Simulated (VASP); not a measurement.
## NiMoIrPdW: relaxation of cell and atoms with PBE

Crystal: NiMoIrPdW.

```xyz
5
Lattice="4.1467 0.0000 0.0000 -2.0734 3.5911 0.0000 0.0000 0.0000 5.4163" Properties=species:S:1:pos:R:3 pbc="T T T"
Ni    0.0000    0.0000    0.1203
Mo    2.0734    1.1970    2.4913
Pd    0.0000    2.3941    4.0406
Ir    0.0000    2.3941    1.3888
W     2.0734    1.1970    5.4155
```

| Property | Result |
| --- | --- |
| Program | VASP 6.6.1 |
| Task | relaxation of cell and atoms |
| Functional | PBE |
| Potentials or basis | VASP PAW PBE potentials, release 64 (Ni, Mo_sv, Pd, Ir, W_sv) |
| Cutoff | 600 eV |
| k mesh | 5 × 5 × 4 |
| Occupations | fermi-dirac, width 0.05 eV |
| Spin | collinear spin, ferromagnetic start |
| Starting moments | [1.0, 1.0, 0.0, 0.6, 0.0] μB |
| Target pressure | 5 GPa |
| Dipole correction | no |
| Further INCAR settings | ALGO = Fast; EDIFF = 1e-06; IBRION = 2; EDIFFG = -0.01; NSW = 60; ISIF = 3 |

```
Relaxed volume                                             : 15.80 Å³/atom
Relaxed cell                                               : a = 4.116 Å, b = 4.116 Å, c = 5.384 Å, α = 90.00°, β = 90.00°, γ = 120.00°
Space group after relaxing (to 0.1 Å)                      : P3m1 (No. 156)
Energy change on relaxing (the run minimises the enthalpy) : +5.3 meV/atom
Ionic steps                                                : 17
Pressure after relaxing                                    : 4.9 GPa
Largest force after relaxing                               : 0.010 eV/Å
Net moment                                                 : 0.00 μB per cell
Valence electrons inside the program's atomic spheres      : Ni 9.49; Mo 12.41; Pd 9.63; Ir 8.47; W 12.12
```

Forces on the atoms (eV/Å):
```
Ni   0.000  0.000 -0.006
Mo   0.000  0.000  0.006
Pd   0.000  0.000 -0.005
Ir   0.000  0.000 -0.004
W    0.000  0.000  0.010
```

The path:
```tsv
step	energy change (eV)	largest force (eV/Å)	pressure (GPa)	volume (Å³)
1	0.0000	0.1019	0.29	80.66
2	0.3069	0.9219	19.09	75.25
3	0.0245	0.1711	4.97	79.11
4	0.0254	0.1760	5.01	79.08
5	0.0277	0.0319	5.05	78.96
6	0.0271	0.0414	5.08	78.97
7	0.0251	0.0355	4.83	79.04
8	0.0259	0.0221	4.85	79.01
9	0.0291	0.0301	5.21	78.91
10	0.0271	0.0204	5.01	78.97
11	0.0273	0.0157	5.03	78.96
12	0.0275	0.0145	5.06	78.96
13	0.0280	0.0260	5.08	78.94
14	0.0277	0.0153	5.06	78.95
15	0.0271	0.0159	5.01	78.97
16	0.0265	0.0179	4.95	78.99
17	0.0267	0.0096	4.94	78.98
```

Final structure:
```xyz
5
Lattice="4.1158 0.0000 0.0000 -2.0579 3.5644 0.0000 0.0000 0.0000 5.3838" Properties=species:S:1:pos:R:3 pbc="T T T"
Ni    4.1158    0.0000    0.1128
Mo    2.0579    1.1881    2.4838
Pd    0.0000    2.3763    4.0145
Ir    0.0000    2.3763    1.3872
W     2.0579    1.1881    5.3773
```

Levels at points of the mesh, in eV from the Fermi level:
Spin up:
```csv
k point,band 27,band 28,band 29,band 30,band 31,band 32
"(0.00, 0.00, 0.00)",-1.42,-0.75,0.87,0.87,2.10,2.10
"(0.00, 0.00, 0.50)",-0.47,-0.32,0.47,0.74,0.74,1.60
```
Spin down:
| k point | band 27 | band 28 | band 29 | band 30 | band 31 | band 32 |
| --- | --- | --- | --- | --- | --- | --- |
| (0.00, 0.00, 0.00) | -1.42 | -0.75 | 0.87 | 0.87 | 2.10 | 2.10 |
| (0.00, 0.00, 0.50) | -0.47 | -0.32 | 0.47 | 0.74 | 0.74 | 1.60 |

Wall time 67 min on 1 thread of Oxide Virtual Turin-like Processor, with other jobs on the host, peak memory 0.42 GiB.

Caveat: the cell is relaxed towards a set pressure, so the run minimises the enthalpy, not the energy; the moments typed at the start vanished in this run; spin-orbit coupling is left out, which moves the levels of the heavy elements.
